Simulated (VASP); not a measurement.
Crystal: TlBr.

```
Tl Br
1.0
     3.98000    0.00000    0.00000
     0.00000    3.98000    0.00000
     0.00000    0.00000    3.98000
Tl Br
1 1
Direct
  0.00000 0.00000 0.00000
  0.50000 0.50000 0.50000
```

Base run:

| Property | Result |
| --- | --- |
| Program | VASP 6.6.1 |
| Functional | PBE |
| Potentials or basis | VASP PAW PBE potentials, release 64 (Tl_d, Br) |
| Cutoff | 500 eV |
| k mesh | 6 × 6 × 6 |
| Occupations | fermi-dirac, width 0.02 eV |
| Spin | no spin polarisation |

Its results: band gap on the k mesh 1.86 eV; pressure 1.2 GPa.

Task: The run is repeated on the same cell with these changes: k mesh from 6 × 6 × 6 to 7 × 7 × 7; occupations from fermi-dirac, width 0.02 eV to gaussian, width 0.029 eV. What comes out?

Result: Band gap on the k mesh 2.30 eV; pressure 1.2 GPa.

Caveats: spin-orbit coupling is left out, which moves the levels of the heavy elements; an odd mesh through Γ misses points on the zone boundary, where band edges can lie (at least some runs).

Timing: of two timed runs behind this (PBE single point; inputs of 2 atoms), the shorter took 15 s of wall time and the longer 17 s, on one MPI rank of Intel Xeon Platinum 8259CL (Skylake/Cascade Lake). Launch command: `mpirun -np 1 vasp_std > vasp.out`. The hosts were shared with other jobs.
